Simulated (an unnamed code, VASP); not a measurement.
One calculation of SnGeTe2, two programs

```
CELL_PARAMETERS angstrom
2.18097 1.25918 7.23227
-2.18097 1.25918 7.23227
0.00000 -2.51836 7.23227
ATOMIC_POSITIONS crystal
Ge 0.00000 0.00000 0.00000
Sn 0.50000 0.50000 0.50000
Te 0.25579 0.25579 0.25579
Te 0.74421 0.74421 0.74421
```

Change from the starting cell: uniaxial_z strain +1.2%.

Alike in both runs: task single point; functional PBE; k mesh 8 × 8 × 8; occupations fermi-dirac, width 0.02 eV; no spin polarisation.

|  | VASP | unnamed code |
| --- | --- | --- |
| version | VASP 6.6.1 | unnamed code |
| potentials or method | VASP PAW PBE potentials, release 64 (Ge_d, Sn_d, Te) | plane waves, PAW |
| plane-wave cutoff (eV) | 520 | 420 |
| valence electrons in the cell | 40 | 60 |

|  | VASP | unnamed code | unnamed code less VASP |
| --- | --- | --- | --- |
| pressure (GPa) | 0.2 | 0.2 | +0.02 |
| traceless stress, the component that is largest in VASP (GPa) | -0.31 | -0.31 | -0.001 |
| rms of the force components (eV/Å) | 0.014 | 0.014 | +0.0002 |

Atom by atom the forces differ by 0.000 eV/Å (rms over components). The functional is the same, so the differences come from potentials, cutoffs and numerics. VASP's potentials hold 40 valence electrons a cell and the unnamed code's 60, so a difference there can come from the potentials and not from the codes.

Neither program's run includes spin-orbit coupling.

How long it took:

- unnamed code: 9.2 s of wall time on 4 threads (processor not recorded), started by `dft run input.yaml --threads 4 --pin off --max-ram 3686MiB --backend cpu --events-out ev --progress --plain --runs-dir out`.

Each time is that of a single run on a shared host, so it is rough. A time includes anything else that the run computed. The unnamed code was a development build.
